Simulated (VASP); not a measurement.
Input of a VASP 6.6.1 run:

The input INCAR:

```
PREC = Accurate ; ENCUT = 600
EDIFF = 1E-6 ; ISMEAR = -5
SIGMA = 0.1 ; LREAL = False
LASPH = True ; NELM = 120
ALGO = Normal ; ISIF = 2
LWAVE = False ; LCHARG = False
GGA = PE ; NBANDS = 17
GGA_COMPAT = False
```

KPOINTS

```
regular mesh
0
Gamma
  5 5 3
```

The input POSCAR:

```
SiN
1.0
    3.9295200000      0.0000000000      0.0000000000
   -1.9647600000      3.4030670000      0.0000000000
    0.0000000000      0.0000000000      5.5403150000
Si N
2 2
Direct
    0.3333000000      0.6667000000      0.0750000000
    0.6667000000      0.3333000000      0.9250000000
    0.3333000000      0.6667000000      0.3379630000
    0.6667000000      0.3333000000      0.6620370000
```

Potentials or basis: VASP PAW PBE potentials, release 64 (Si, N).

The run is started by

```sh
$ cat potpaw_PBE.64/Si/POTCAR potpaw_PBE.64/N/POTCAR > POTCAR
$ mpirun -np 1 vasp_std > vasp.out
```

Q: What does it give for the band gap on the k mesh?

A: Zero (bands 9 and 10 overlap by 0.19 eV).

Q: Estimate the pressure.

A: 23.8 GPa.

Q: Estimate the largest force.

A: 10.695 eV/Å.

Forces on the atoms (eV/Å):
```
Si    0.008  -0.004  -9.718
Si   -0.008   0.004   9.718
N    -0.004   0.002  10.695
N     0.004  -0.002 -10.695
```

Caveat: the k points lie up to 0.38 Å⁻¹ apart; forces of over 1 eV/Å act on the atoms, so gaps and moduli don't describe the material at rest; tetrahedron occupations give inexact forces and stress in metals.

Time and hardware: the PBE single point behind this (4 atoms in its input) took 33 s on one MPI rank of Intel Xeon 8481C. The host was shared with other jobs.
